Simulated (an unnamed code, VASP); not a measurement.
HfRu3 in VASP and in the unnamed code

Contents of INCAR:

```
SYSTEM = HfRu3
  PREC = Accurate
  ENCUT = 520
  EDIFF = 1E-6
  ISMEAR = 0
  SIGMA = 0.05
  LREAL = .False.
  LASPH = .True.
  NELM = 80
  ALGO = Fast
  ISIF = 2
  LWAVE = .False.
  LCHARG = .True.
  GGA = PS
  LELF = .True.
  LVHAR = .True.
  NBANDS = 34
```

KPOINTS

```
regular mesh
0
Gamma
  8 8 8
  0 0 0
```

File POSCAR:

```
HfRu3
1.0
    3.9029708763      0.0000000000      0.0000000000
    0.0000000000      3.9029708763      0.0000000000
    0.0000000000      0.0000000000      3.9029708763
Hf Ru
1 3
Direct
    0.0000000000      0.0000000000      0.0000000000
    0.0000000000      0.5000000000      0.5000000000
    0.5051243016      0.5000000000      0.0000000000
    0.5000000000      0.0000000000      0.5000000000
```

Input for the unnamed code:

```yaml
crystal:
  lattice:
    - [3.9029708763, 0.0, 0.0]
    - [0.0, 3.9029708763, 0.0]
    - [0.0, 0.0, 3.9029708763]
  atoms:
    - { symbol: Hf, position: [0.0, 0.0, 0.0] }
    - { symbol: Ru, position: [0.0, 0.5, 0.5] }
    - { symbol: Ru, position: [0.5051243016, 0.5, 0.0] }
    - { symbol: Ru, position: [0.5, 0.0, 0.5] }
basis:
  ecutwfc: 420
  ecutrho_ratio: 4
kpoints:
  mp_grid: { grid: [8, 8, 8] }
hamiltonian:
  xc: pbesol
scf:
  occupations: { method: gaussian, width: 0.05 }
output:
  forces: true
  stress: true
  eigenvalues: true
```

Alike in both runs: task single point; functional PBEsol; k mesh 8 × 8 × 8; occupations gaussian, width 0.05 eV; no spin polarisation.

|  | VASP | unnamed code |
| --- | --- | --- |
| version | VASP 6.6.1 | unnamed code |
| potentials or method | VASP PAW PBE potentials, release 64 (Hf_pv, Ru_pv) | scalar-relativistic, plane waves, PAW |
| plane-wave cutoff (eV) | 520 | 420 |
| valence electrons in the cell | 52 | 74 |

```csv
,VASP,unnamed code,unnamed code less VASP
pressure (GPa),-0.8,0.0,+0.84
rms of the force components (eV/Å),0.060,0.061,+0.0009
```

VASP's potentials were made for PBE, not for PBEsol. Atom by atom the forces differ by 0.001 eV/Å (rms over components). VASP's potentials hold 52 valence electrons a cell and the unnamed code's 74, so a difference there can come from the potentials and not from the codes.

Neither program's run includes spin-orbit coupling.

Run times:

- unnamed code: 6.4 s of wall time on 4 threads (processor not recorded), started by `dft run input.yaml --threads 4 --pin off --max-ram 4096MiB --backend cpu --events-out ev --progress --plain --runs-dir out`.

Each run was timed once on a host shared with other jobs, which can slow it. A time includes anything else that the run computed. The unnamed code was a development build. These times show the scale of the cost.
